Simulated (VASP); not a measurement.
# Li2AlO2 (R-3m) in VASP: notebook

Li2AlO2 is run at these levels: PBE; tasks: single point.

Program: VASP 6.6.1. These are calculated values, not measurements. Logs are shortened: lines on timing, memory, paths and dates and some standing lists are left out, and cuts for length are marked.

### 1 The cell of the first run

Symmetry: R-3m, No. 166, trigonal system. Conventional cell: a = 2.830 Å, b = 2.830 Å, c = 22.682 Å, α = 90.00°, β = 90.00°, γ = 120.00°. Within 3.0 Å of Li (site symmetry 3m) lie 3 O at 2.13 Å and 7 Li at 2.76 to 2.83 Å and 3 Al at 2.90 Å. Al (site symmetry -3m) has 6 O at 1.93 Å within 2.6 Å. O (site symmetry 3m) has 3 Al at 1.93 Å and 3 Li at 2.13 Å and 3 O at 2.63 Å within 2.7 Å.

### 2 Single point, PBE

INCAR reads:

```
ALGO     = Normal         # electronic algorithm
EDIFF    = 1E-6           # SCF threshold, eV
ENCUT    = 750            # plane-wave cutoff, eV
GGA      = PE             # functional
GGA_COMPAT= False        
ISIF     = 2              # what is computed and relaxed
ISMEAR   = 0              # smearing method
LASPH    = True           # aspherical terms in the spheres
LCHARG   = False          # write CHGCAR
LREAL    = False          # projectors in reciprocal space
LWAVE    = False          # write WAVECAR
NBANDS   = 18             # bands
NELM     = 120            # most SCF steps
PREC     = Accurate       # precision mode
SIGMA    = 0.1            # smearing width, eV
```

KPOINTS reads:

```
k-points
0
Gamma
  6 6 6
```

POSCAR reads:

```
Li2AlO2
1.0
    1.4147806392      0.8168239829      7.5606165345
   -1.4147806392      0.8168239829      7.5606165345
    0.0000000000     -1.6336479658      7.5606165345
Li Al O
2 1 2
Direct
    0.4390597921      0.4390597921      0.4390597921
    0.5609402079      0.5609402079      0.5609402079
    0.0000000000      0.0000000000      0.0000000000
    0.2880200825      0.2880200825      0.2880200825
    0.7119799175      0.7119799175      0.7119799175
```

Potentials or basis: VASP PAW PBE potentials, release 64 (Li_sv, Al, O).

Command:

```bash
cat potpaw_PBE.64/Li_sv/POTCAR potpaw_PBE.64/Al/POTCAR potpaw_PBE.64/O/POTCAR > POTCAR
mpirun -np 1 vasp_std > vasp.out
```

OUTCAR:

```text
EDIFF = 1E-6
   ENCUT = 750
   GGA = PE
   ISIF = 2
   ISMEAR = 0
   LASPH = True
   LREAL = False
   NELM = 120
   PREC = Accurate

 ion  position               nearest neighbor table
   1  0.439  0.439  0.439-   5 2.13   5 2.13   5 2.13   3 2.90   3 2.90   3 2.90
   2  0.561  0.561  0.561-   4 2.13   4 2.13   4 2.13   3 2.90   3 2.90   3 2.90
   3  0.000  0.000  0.000-   5 1.93   5 1.93   4 1.93   4 1.93   5 1.93   4 1.93   1 2.90   2 2.90
                             1 2.90   2 2.90   1 2.90   2 2.90
   4  0.288  0.288  0.288-   3 1.93   3 1.93   3 1.93   2 2.13   2 2.13   2 2.13
   5  0.712  0.712  0.712-   3 1.93   3 1.93   3 1.93   1 2.13   1 2.13   1 2.13

  LATTYP: Found a trigonal (rhomboedric) cell.
 ALAT       =     7.7350971589
 COS(alpha) =     0.9330922130

  Lattice vectors:

 A1 = (   1.4147806392,   0.8168239829,   7.5606165345)
 A2 = (  -1.4147806392,   0.8168239829,   7.5606165345)
 A3 = (   0.0000000000,  -1.6336479658,   7.5606165345)

Analysis of symmetry for initial positions (statically):
=====================================================================
 Subroutine PRICEL returns:
 Original cell was already a primitive cell.

 Routine SETGRP: Setting up the symmetry group for a
 trigonal (rhombohedral) supercell.

 Subroutine GETGRP returns: Found 12 space group operations
 (whereof 12 operations were pure point group operations)
 out of a pool of 12 trial point group operations.

The static configuration has the point symmetry D_3d.

Analysis of symmetry for dynamics (positions and initial velocities):
=====================================================================
 Subroutine PRICEL returns:
 Original cell was already a primitive cell.

 Routine SETGRP: Setting up the symmetry group for a
 trigonal (rhombohedral) supercell.

 Subroutine GETGRP returns: Found 12 space group operations
 (whereof 12 operations were pure point group operations)
 out of a pool of 12 trial point group operations.

The dynamic configuration has the point symmetry D_3d.

 Subroutine INISYM returns: Found 12 space group operations
 (whereof 12 operations are pure point group operations),
 and found     1 'primitive' translations

----------------------------------------------------------------------------------------

                                     Primitive cell

  volume of cell :      52.4235

  direct lattice vectors                    reciprocal lattice vectors
     1.414780639  0.816823983  7.560616535     0.353411678  0.204042328  0.044088115
    -1.414780639  0.816823983  7.560616535    -0.353411678  0.204042328  0.044088115
     0.000000000 -1.633647966  7.560616535     0.000000000 -0.408084655  0.044088115

  length of vectors
     7.735097159  7.735097159  7.735097159     0.410459313  0.410459313  0.410459313

  position of ions in fractional coordinates (direct lattice)
     0.439059792  0.439059792  0.439059792
     0.560940208  0.560940208  0.560940208
     0.000000000  0.000000000  0.000000000
     0.288020082  0.288020082  0.288020082
     0.711979918  0.711979918  0.711979918

  ion indices of the primitive-cell ions
   primitive index   ion index
                 1           1
                 2           2
                 3           3
                 4           4
                 5           5

----------------------------------------------------------------------------------------

 KPOINTS: k-points

Automatic generation of k-mesh.
 Grid dimensions read from file:
 generate k-points for:    6    6    6

 Generating k-lattice:

  Cartesian coordinates                     Fractional coordinates (reciprocal lattice)
     0.058901946  0.034007055  0.007348019     0.166666667 -0.000000000 -0.000000000
    -0.058901946  0.034007055  0.007348019    -0.000000000  0.166666667 -0.000000000
     0.000000000 -0.068014109  0.007348019    -0.000000000 -0.000000000  0.166666667

  Length of vectors
     0.068409886  0.068409886  0.068409886

  Shift w.r.t. Gamma in fractional coordinates (k-lattice)
     0.000000000  0.000000000  0.000000000

 Subroutine IBZKPT returns following result:
 ===========================================

 Found     32 irreducible k-points:

 Following reciprocal coordinates:
            Coordinates               Weight
  0.000000  0.000000  0.000000      1.000000
  0.166667 -0.000000  0.000000      6.000000
  0.333333 -0.000000 -0.000000      6.000000
  0.500000  0.000000  0.000000      3.000000
  0.166667  0.166667 -0.000000      6.000000
  0.333333  0.166667  0.000000     12.000000
[... 16 lines left out ...]
  0.500000  0.500000  0.166667      6.000000
 -0.333333  0.500000  0.166667     12.000000
 [... further k-points ...]
   k-points           NKPTS =     32   k-points in BZ     NKDIM =     32   number of bands    NBANDS=     18
   number of dos      NEDOS =    301   number of ions     NIONS =      5
   total plane-waves  NPLWV = 343000
   dimension x,y,z NGX =    70 NGY =   70 NGZ =   70
   dimension x,y,z NGXF=   140 NGYF=  140 NGZF=  140
   ions per type =               2   1   2
   NGX,Y,Z   is equivalent  to a cutoff of  15.04, 15.04, 15.04 a.u.
   NGXF,Y,Z  is equivalent  to a cutoff of  30.09, 30.09, 30.09 a.u.
 SYSTEM =  unknown system
   PREC   = accura    normal or accurate (medium, high low for compatibility)
   ISTART =      0    job   : 0-new  1-cont  2-samecut
   ICHARG =      2    charge: 1-file 2-atom 10-const
   ISPIN  =      1    spin polarized calculation?
   LNONCOLLINEAR =      F non collinear calculations
   LSORBIT =      F    spin-orbit coupling
   LASPH  =      T    aspherical Exc in radial PAW
   ENCUT  =  750.0 eV  55.12 Ry    7.42 a.u.  17.27 17.27 17.27*2*pi/ulx,y,z
   NELM   =    120;   NELMIN=  2; NELMDL= -5     # of ELM steps
   EDIFF  = 0.1E-05   stopping-criterion for ELM
   LREAL  =      F    real-space projection
   EDIFFG = 0.1E-04   stopping-criterion for IOM
   NSW    =      0    number of steps for IOM
   IBRION =     -1    ionic relax: 0-MD 1-quasi-New 2-CG
   NFREE  =      0    steps in history (QN), initial steepest desc. (CG)
   ISIF   =      2    stress and relaxation
   ISYM   =      2    0-nonsym 1-usesym 2-fastsym
   POTIM  = 0.5000    time-step for ionic-motion
   TEBEG  =    0.0;   TEEND  =   0.0 temperature during run
   PSTRESS=    0.0 pullay stress
   NELECT =      21.0000    total number of electrons
   NUPDOWN=      -1.0000    fix difference up-down
   EMIN   =  10.00;   EMAX   =-10.00  energy-range for DOS
   EFERMI =   0.00;   METHOD = LEGACY
   ISMEAR =     0;   SIGMA  =   0.10  broadening in eV -4-tet -1-fermi 0-gaus
   EFERMI_NEDOS =   21; number of points for ismear=-14 and -15
   IALGO  =     38    algorithm
   IMIX   =      4    mixing-type and parameters
     AMIX     =   0.40;   BMIX     =  1.00
     AMIX_MAG =   1.60;   BMIX_MAG =  1.00
  volume/ion in A,a.u.               =      10.48        70.75
  Fermi-wavevector in a.u.,A,eV,Ry     =   1.206811  2.280542 19.815426  1.456393
  Thomas-Fermi vector in A             =   2.342467
   LORBIT       =      0    0 simple, 1 ext, 2 COOP (PROOUT), +10 PAW based schemes
   GGA     = PE    functional components
   LHFCALC =     F    Hartree Fock is set to
   AEXX    =    0.0000 exact exchange contribution
   IVDW    =     0    specifies the selected vdW correction
   LEPSILON=     F    determine dielectric tensor
   LRPA    =     F    only Hartree local field effects (RPA)
 non-spin polarized calculation
 Gauss-broadening in eV      SIGMA  =   0.10
  energy-cutoff  :      750.00
  volume of cell :       52.42
 maximum number of plane-waves:      2481
 NGX is ok and might be reduce to    70
   NGX = 35   NGY = 35   NGZ = 35

 number of electron      21.0000000 magnetization

 Free energy of the ion-electron system (eV)
  ---------------------------------------------------
  ext. energy  EPLUGINS =         0.00000000
  ---------------------------------------------------
  free energy    TOTEN  =       -28.09809121 eV

  energy without entropy =      -28.09380936  energy(sigma->0) =      -28.09595028

 E-fermi :   5.9146     XC(G=0):  -9.6523

 val. band max:        5.8722377554   @ k =   0.3333  -0.0000  -0.0000
 cond. band min:       5.9149873929   @ k =   0.5000   0.1667   0.1667
 fundamental gap:      0.0427496375
 Fermi energy:         5.9145641553

 k-point     1 :       0.0000    0.0000    0.0000
  band No.  band energies     occupation
      1     -40.9792      2.00000
      2     -40.9698      2.00000
      3     -16.9060      2.00000
      4     -15.0493      2.00000
      5      -2.7813      2.00000
      6       0.4919      2.00000
[... 10 lines left out ...]
     17      17.0678      0.00000
     18      18.4476      0.00000

 k-point     2 :       0.1667   -0.0000    0.0000
  band No.  band energies     occupation
      1     -40.9714      2.00000
      2     -40.9622      2.00000
      3     -16.5718      2.00000
      4     -14.8963      2.00000
      5      -2.5872      2.00000
      6      -1.0100      2.00000
[... 10 lines left out ...]
     17      16.5280      0.00000
     18      17.6378      0.00000

 k-point     3 :       0.3333   -0.0000   -0.0000
  band No.  band energies     occupation
      1     -40.9558      2.00000
      2     -40.9471      2.00000
      3     -15.7482      2.00000
      4     -14.6332      2.00000
      5      -3.1722      2.00000
      6      -2.6774      2.00000
[... 10 lines left out ...]
     17      15.3737      0.00000
     18      15.5928      0.00000

 k-point     4 :       0.5000    0.0000    0.0000
  band No.  band energies     occupation
      1     -40.9480      2.00000
      2     -40.9395      2.00000
      3     -15.1289      2.00000
      4     -14.6373      2.00000
      5      -4.0954      2.00000
      6      -3.2647      2.00000
[... 10 lines left out ...]
     17      15.5725      0.00000
     18      16.2866      0.00000

 k-point     5 :       0.1667    0.1667   -0.0000
  band No.  band energies     occupation
      1     -40.9714      2.00000
      2     -40.9622      2.00000
      3     -16.5718      2.00000
      4     -14.8964      2.00000
      5      -2.5857      2.00000
      6      -1.0139      2.00000
[... 10 lines left out ...]
     17      16.6361      0.00000
     18      17.6761      0.00000

 k-point     6 :       0.3333    0.1667    0.0000
  band No.  band energies     occupation
      1     -40.9597      2.00000
      2     -40.9509      2.00000
      3     -15.9883      2.00000
      4     -14.6828      2.00000
      5      -2.6049      2.00000
      6      -2.1718      2.00000
[... 307 lines left out ...]
 k-point    21 :      -0.3333    0.3333    0.1667
  band No.  band energies     occupation
      1     -40.9480      2.00000
      2     -40.9395      2.00000
      3     -15.1940      2.00000
      4     -14.5796      2.00000
      5      -3.6031      2.00000
      6      -2.9286      2.00000
[... 10 lines left out ...]
     17      14.4708      0.00000
     18      15.0392      0.00000

 k-point    22 :      -0.1667    0.3333    0.1667
  band No.  band energies     occupation
      1     -40.9480      2.00000
      2     -40.9395      2.00000
      3     -15.1942      2.00000
      4     -14.5794      2.00000
      5      -3.6027      2.00000
      6      -2.9303      2.00000
[... 10 lines left out ...]
     17      14.6992      0.00000
     18      14.9963      0.00000

 k-point    23 :       0.5000    0.5000    0.1667
  band No.  band energies     occupation
      1     -40.9558      2.00000
      2     -40.9471      2.00000
      3     -15.7481      2.00000
      4     -14.6333      2.00000
      5      -3.1724      2.00000
      6      -2.6819      2.00000
[... 10 lines left out ...]
     17      14.9347      0.00000
     18      16.7060      0.00000

 k-point    24 :      -0.3333    0.5000    0.1667
  band No.  band energies     occupation
      1     -40.9480      2.00000
      2     -40.9395      2.00000
      3     -15.1941      2.00000
      4     -14.5795      2.00000
      5      -3.6034      2.00000
      6      -2.9314      2.00000
[... 10 lines left out ...]
     17      14.5131      0.00000
     18      14.8398      0.00000

 [... further k-points ...]

------------------------ aborting loop because EDIFF is reached ----------------------------------------

  FORCE on cell =-STRESS in cart. coord.  units (eV):
  Direction    XX          YY          ZZ          XY          YZ          ZX
  --------------------------------------------------------------------------------------
  -------------------------------------------------------------------------------------
  Total       -0.0233458     -0.0233458     -0.0906926      0.0000000      0.0000000      0.0000000
  in kB       -0.7134983     -0.7134983     -2.7717641      0.0000000      0.0000000      0.0000000
  external PRESSURE =      -1.3995869 kB  Pullay stress =       0.0000000 kB

 VOLUME and BASIS-vectors are now :
 -----------------------------------------------------------------------------
  energy-cutoff  :      750.00
  volume of cell :       52.42
      direct lattice vectors                 reciprocal lattice vectors
     1.414780639  0.816823983  7.560616535     0.353411678  0.204042328  0.044088115
    -1.414780639  0.816823983  7.560616535    -0.353411678  0.204042328  0.044088115
     0.000000000 -1.633647966  7.560616535     0.000000000 -0.408084655  0.044088115

 POSITION                                       TOTAL-FORCE (eV/Angst)
 -----------------------------------------------------------------------------------
      0.00000      0.00000      9.95869         0.000000      0.000000     -0.004005
      0.00000      0.00000     12.72316         0.000000      0.000000      0.004005
      0.00000      0.00000      0.00000        -0.000000      0.000000      0.000000
      0.00000      0.00000      6.53283         0.000000      0.000000      0.002042
      0.00000      0.00000     16.14902         0.000000      0.000000     -0.002042
 -----------------------------------------------------------------------------------
    total drift:                                0.000000     -0.000000      0.000000

  FREE ENERGIE OF THE ION-ELECTRON SYSTEM (eV)
  ---------------------------------------------------
  free  energy   TOTEN  =       -28.0980912080 eV

  energy  without entropy=      -28.0938093594  energy(sigma->0) =      -28.09595028
```

Run time: 9.4 min. Hardware: 1 thread of Intel Xeon 8481C, shared host; peak memory 0.67 GiB.

What came out:

```yaml
Free_energy: -28.0981 eV
Pressure: -0.1 GPa
Largest_force: 0.004 eV/Å
Band_gap_on_the_k_mesh: zero (an odd number of electrons rules out a gap without spin polarisation)
```

Forces in eV/Å, atoms in the order of the input:
```
Li   0.000  0.000 -0.004
Li   0.000  0.000  0.004
Al   0.000  0.000  0.000
O    0.000  0.000  0.002
O    0.000  0.000 -0.002
```

Stress tensor (GPa, compression positive):
```
-0.07  0.00  0.00
 0.00 -0.07  0.00
 0.00  0.00 -0.28
```

Caveat: the k points lie up to 0.43 Å⁻¹ apart, too coarse for converged energies and pressures of a metal.

### 3 Single point, PBE

INCAR reads:

```
SYSTEM = Li2AlO2
ALGO     = Normal         ! electronic algorithm
EDIFF    = 1E-6           ! SCF threshold, eV
ENCUT    = 750            ! plane-wave cutoff, eV
GGA      = PE             ! functional
GGA_COMPAT= .FALSE.      
ISIF     = 2              ! what is computed and relaxed
ISMEAR   = 0              ! smearing method
LASPH    = .TRUE.         ! aspherical terms in the spheres
LCHARG   = .FALSE.        ! write CHGCAR
LREAL    = .FALSE.        ! projectors in reciprocal space
LWAVE    = .FALSE.        ! write WAVECAR
NBANDS   = 18             ! bands
NELM     = 120            ! most SCF steps
PREC     = Accurate       ! precision mode
SIGMA    = 0.2            ! smearing width, eV
```

KPOINTS reads:

```
k-points
0
G
  6 6 6
  0 0 0
```

POSCAR, as its differences from that of step 2:

```diff
@@ -2,5 +2,5 @@
 1.0
-    1.4147806392      0.8168239829      7.5606165345
-   -1.4147806392      0.8168239829      7.5606165345
-    0.0000000000     -1.6336479658      7.5606165345
+    1.4147806392      0.8168239847      7.5606165343
+   -1.4147806392      0.8168239847      7.5606165343
+    0.0000000000     -1.6336479640      7.5606165349
 Li Al O
```

Potentials or basis: VASP PAW PBE potentials, release 64 (Li_sv, Al, O).

Command:

```bash
cat potpaw_PBE.64/Li_sv/POTCAR potpaw_PBE.64/Al/POTCAR potpaw_PBE.64/O/POTCAR > POTCAR
mpirun -np 1 vasp_std > vasp.out
```

Run time: 4.8 min. Hardware: 1 thread of Intel Xeon 8481C, shared host; peak memory 0.67 GiB.

The run converged. Its results:

- Free energy: -28.1029 eV
- Pressure: -0.1 GPa
- Largest force: 0.003 eV/Å
- Band gap on the k mesh: zero (an odd number of electrons rules out a gap without spin polarisation)

Forces in eV/Å, atoms in the order of the input:
```
Li   0.000  0.000 -0.003
Li   0.000  0.000  0.003
Al   0.000  0.000  0.000
O    0.000  0.000  0.003
O    0.000  0.000 -0.003
```

Stress tensor (GPa, compression positive):
```
-0.07  0.00  0.00
 0.00 -0.07  0.00
 0.00  0.00 -0.27
```

Levels at points of the mesh, in eV from the Fermi level:
| k point | band 7 | band 8 | band 9 | band 10 | band 11 | band 12 | band 13 | band 14 | band 15 | band 16 |
| --- | --- | --- | --- | --- | --- | --- | --- | --- | --- | --- |
| (0.00, 0.00, 0.00) | -5.35 | -5.35 | -4.62 | -4.62 | -2.42 | 2.31 | 3.45 | 4.66 | 10.13 | 11.10 |
| (0.50, 0.00, 0.00) | -6.44 | -6.21 | -5.76 | -5.30 | 1.91 | 3.14 | 3.96 | 5.22 | 7.05 | 7.71 |
| (0.50, 0.50, 0.00) | -6.44 | -6.22 | -5.71 | -5.30 | 1.38 | 3.34 | 4.76 | 5.50 | 6.29 | 7.97 |
| (0.50, 0.50, 0.50) | -5.35 | -5.35 | -4.62 | -4.62 | -2.11 | 1.60 | 3.88 | 5.10 | 10.00 | 11.14 |

Caveat: the k points lie up to 0.43 Å⁻¹ apart, too coarse for converged energies and pressures of a metal.

The gap in the log of VASP goes by the Fermi energy; the results here count the filled bands.